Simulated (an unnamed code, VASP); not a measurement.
This is a calculation of SiNi3 for the unnamed code.

File input:

```
crystal:
  lattice:
    - [3.542, 0.0, 0.0]
    - [0.0, 3.542, 0.0]
    - [0.0, 0.0, 3.542]
  atoms:
    - { symbol: Ni, position: [0.5, 0.5, 0.0], spin: 1.0 }
    - { symbol: Ni, position: [0.5, 0.0, 0.5], spin: 1.0 }
    - { symbol: Ni, position: [0.0, 0.5, 0.5], spin: 1.0 }
    - { symbol: Si, position: [0.0, 0.0, 0.0] }
hamiltonian:
  xc: { exchange: pbesol, correlation: pbesol, exx: { coeff: 0.25 } }
  pseudopotentials: { kind: paw }
magnetization:
  spin_polarized: true
kpoints:
  mp_grid: { grid: [4, 4, 4] }
scf:
  occupations: { method: fermi_dirac, width: 0.05 }
output:
  forces: true
  stress: true
  eigenvalues: true
```

Task: Set up the same calculation for VASP 6.6.1. Potentials there: VASP PAW PBE potentials, release 64 (Ni, Si).

Result: As run (the cutoff follows the program's own potentials):

The input POSCAR:

```
SiNi3
1.0
    3.5420000000      0.0000000000      0.0000000000
    0.0000000000      3.5420000000      0.0000000000
    0.0000000000      0.0000000000      3.5420000000
Ni Si
3 1
Direct
    0.5000000000      0.5000000000      0.0000000000
    0.5000000000      0.0000000000      0.5000000000
    0.0000000000      0.5000000000      0.5000000000
    0.0000000000      0.0000000000      0.0000000000
```

File INCAR.step1:

```
PREC     = Accurate       # precision mode
ENCUT    = 520            # plane-wave cutoff, eV
EDIFF    = 1E-5           # SCF threshold, eV
ISMEAR   = -1             # smearing method
SIGMA    = 0.05           # smearing width, eV
LREAL    = F              # projectors in reciprocal space
LASPH    = T              # aspherical terms in the spheres
NELM     = 150            # most SCF steps
ALGO     = Normal         # electronic algorithm
ISIF     = 2              # what is computed and relaxed
LWAVE    = T              # write WAVECAR
LCHARG   = F              # write CHGCAR
ISPIN    = 2              # spin polarisation
MAGMOM   = 1 1 1 0        # initial moments
LORBIT   = 11             # projections on sites
LMAXMIX  = 4              # l up to which the mixer works
GGA      = PE             # functional
NBANDS   = 29             # bands
KPAR     = 4
```

INCAR.step2

```
PREC     = Accurate       # precision mode
ENCUT    = 520            # plane-wave cutoff, eV
EDIFF    = 1E-6           # SCF threshold, eV
ISMEAR   = -1             # smearing method
SIGMA    = 0.05           # smearing width, eV
LREAL    = F              # projectors in reciprocal space
LASPH    = T              # aspherical terms in the spheres
NELM     = 150            # most SCF steps
ALGO     = Normal         # electronic algorithm
ISIF     = 2              # what is computed and relaxed
LWAVE    = F              # write WAVECAR
LCHARG   = F              # write CHGCAR
ISPIN    = 2              # spin polarisation
MAGMOM   = 1 1 1 0        # initial moments
LORBIT   = 11             # projections on sites
LMAXMIX  = 4              # l up to which the mixer works
GGA      = PS             # functional
LHFCALC  = T              # exact exchange
AEXX     = 0.25           # exact-exchange fraction
PRECFOCK = Normal       
ISTART   = 1            
NBANDS   = 29             # bands
KPAR     = 4
```

KPOINTS

```
regular mesh
0
Gamma
  4 4 4
```

Potentials or basis: VASP PAW PBE potentials, release 64 (Ni, Si).

The run is started by

```sh
$ cat potpaw_PBE.64/Ni/POTCAR potpaw_PBE.64/Si/POTCAR > POTCAR
$ cp INCAR.step1 INCAR
$ mpirun -np 4 vasp_std > vasp.out
$ cp INCAR.step2 INCAR
$ mpirun -np 4 vasp_std > vasp.out
```

Both were run:

|  | VASP | unnamed code | unnamed code less VASP |
| --- | --- | --- | --- |
| gap on the k mesh at the Fermi level (eV) | none | none | - |
| pressure (GPa) | -19.5 | -19.9 | -0.43 |
| net moment per atom (μB) | 0.00 | 0.03 | +0.033 |
| size of the moment on the site where the two differ most (μB) | 0.00 | 0.07 | +0.067 |

VASP's potentials were made for PBE, not for PBEsol-based global hybrid. Site moments also hang on the region over which each program counts them. A gap of «none» marks a metal or a gap that the smearing closes. With one functional, cell and mesh, what is left measures potentials, basis and numerics. VASP's potentials hold 34 valence electrons a cell and the unnamed code's 58, so a difference there can come from the potentials and not from the codes.

The k mesh is coarse, so the values compare programs but aren't converged. Noted on the unnamed code's run: the magnetic or orbital state may not be the lowest.

Time and hardware:

- unnamed code: 84 s of wall time on 1 NVIDIA H100 GPU, with 2 threads of an AMD EPYC 7R13 (Zen 3).

Each run was timed once on a host shared with other jobs, which can slow it. A time includes anything else that the run computed. The unnamed code was a development build. These times show the scale of the cost.
